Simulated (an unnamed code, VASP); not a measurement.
# GaN in VASP and in the unnamed code

```
Ga N
1.0
     0.00000    2.22761    2.22761
     2.22761    0.00000    2.22761
     2.22761    2.22761    0.00000
Ga N
1 1
Direct
  0.00000 0.00000 0.00000
  0.25000 0.25000 0.25000
```

Alike in both runs: functional LDA; k mesh 14 × 14 × 14; occupations gaussian, width 0.02 eV; no spin polarisation.

The unnamed code relaxed the structure, and its values are those at the end. VASP's run is a single point on that final structure, the one shown.

|  | VASP | unnamed code |
| --- | --- | --- |
| version | VASP 6.6.1 | unnamed code |
| potentials or method | VASP PAW LDA potentials, release 64 (Ga_d, N_h), cutoff 910 eV | scalar-relativistic, plane waves, PAW |
| valence electrons in the cell | 18 | 18 |

VASP gave:

```
gap on the k mesh at the Fermi level (eV) : 1.97
least direct gap on the mesh (eV)         : 1.97
```

Problem. Estimate the unnamed code's values.

Solution. gap on the k mesh at the Fermi level (eV): 1.96; least direct gap on the mesh (eV): 1.96.

LDA's correlation is that of Perdew and Zunger in VASP and of Perdew and Wang (1992) in the unnamed code.

Noted on VASP's run: the cutoff is short for stress, so the pressure is rough.

Cost of the runs:

|  | VASP | unnamed code |
| --- | --- | --- |
| wall time | not given | 23 s |
| run on | 1 core | 2 threads |
| processor | Intel Xeon Platinum 8375C (Ice Lake) | Intel Xeon Platinum 8488C (Sapphire Rapids) |
| launch command | `mpirun -np 1 vasp_std > vasp.out` | `dft run input.yaml --threads 2 --pin off --max-ram 6144MiB --backend cpu --events-out ev --progress --plain --runs-dir out` |

Each run was timed once on a shared host, so it is rough. The unnamed code's time covers its whole relaxation, of 7 steps. The unnamed code was a development build.
